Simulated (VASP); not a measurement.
Write the native input for VASP 6.6.1 that does the following.

```
Task                   : single point
Functional             : PBE
Potentials or basis    : VASP PAW PBE potentials, release 64 (Li_sv, Nb_sv, O)
Cutoff                 : 520 eV
k mesh                 : 6 × 6 × 6
Occupations            : gaussian, width 0.05 eV
Spin                   : no spin polarisation
Dipole correction      : no
Further INCAR settings : ALGO = Normal; EDIFF = 1e-06; NBANDS = 45
```

The structure of LiNbO3 lies in POSCAR:

```
LiNbO3
1.0
    2.5948427099      1.6104931224      4.6721811297
   -2.5948427099      1.6104931224      4.6721811297
    0.0000000000     -3.2209862447      4.6721811297
Li Nb O
2 2 6
Direct
    0.2816289705      0.2816289705      0.2816289705
    0.7816289705      0.7816289705      0.7816289705
    0.0004207091      0.0004207091      0.0004207091
    0.5004207091      0.5004207091      0.5004207091
    0.1105883052      0.3579662670      0.7210657481
    0.7210657481      0.1105883052      0.3579662670
    0.3579662670      0.7210657481      0.1105883052
    0.2210657481      0.8579662670      0.6105883052
    0.8579662670      0.6105883052      0.2210657481
    0.6105883052      0.2210657481      0.8579662670
```

This cell differs from its parent crystal: strain +0.0750 x Voigt [0, 1, 0, 0, 0, 0].

These files were run (other wordings do the same):

INCAR

```
PREC = Accurate
ENCUT = 520
EDIFF = 1E-6
ISMEAR = 0
SIGMA = 0.05
LREAL = F
LASPH = T
NELM = 60
ALGO = Normal
ISIF = 2
LWAVE = F
LCHARG = F
GGA = PE
NBANDS = 45
```

KPOINTS

```
Automatic mesh
0
Gamma
  6 6 6
```

Potentials or basis: VASP PAW PBE potentials, release 64 (Li_sv, Nb_sv, O).

Launch:

```sh
$ cat potpaw_PBE.64/Li_sv/POTCAR potpaw_PBE.64/Nb_sv/POTCAR potpaw_PBE.64/O/POTCAR > POTCAR
$ mpirun -np 1 vasp_std > vasp.out
```

It gave:

```json
{
  "Largest force": "1.118 eV/Å",
  "Band gap on the k mesh": "3.09 eV (least direct gap 3.13 eV)"
}
```

Caveat: the cell differs from its parent crystal (strain +0.0750 x Voigt [0, 1, 0, 0, 0, 0]); forces of over 1 eV/Å act on the atoms, so gaps and moduli don't describe the material at rest.

Wall time 9.5 min on 1 thread of Intel(R) Xeon(R) Platinum 8488C (Sapphire Rapids) (shared host), peak memory 0.43 GiB.
